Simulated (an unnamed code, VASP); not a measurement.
# One calculation of Li, two programs

```
CELL_PARAMETERS angstrom
2.77619 0.00000 0.00000
0.00000 2.77619 0.00000
0.00000 0.00000 2.77619
ATOMIC_POSITIONS crystal
Li 0.00000 0.00000 0.00000
```

Alike in both runs: functional revPBE; k mesh 11 × 11 × 11; occupations fermi-dirac, width 0.1 eV; no spin polarisation.

The unnamed code relaxed the structure, and its values are those at the end. VASP's run is a single point on that final structure, the one shown.

```csv
,VASP,unnamed code
version,VASP 6.6.1,unnamed code
potentials or method,"VASP PAW PBE potentials, release 64 (Li_sv)","plane waves (420 eV) with PAW, scalar-relativistic"
plane-wave cutoff (eV),750,420
valence electrons in the cell,3,3
```

The unnamed code gave:

| Item | Value |
| --- | --- |
| pressure (GPa) | 0.0 |

Problem. Which values does VASP return?

Solution. Pressure (GPa): -0.1.

VASP's potentials were made for PBE, not for revPBE.
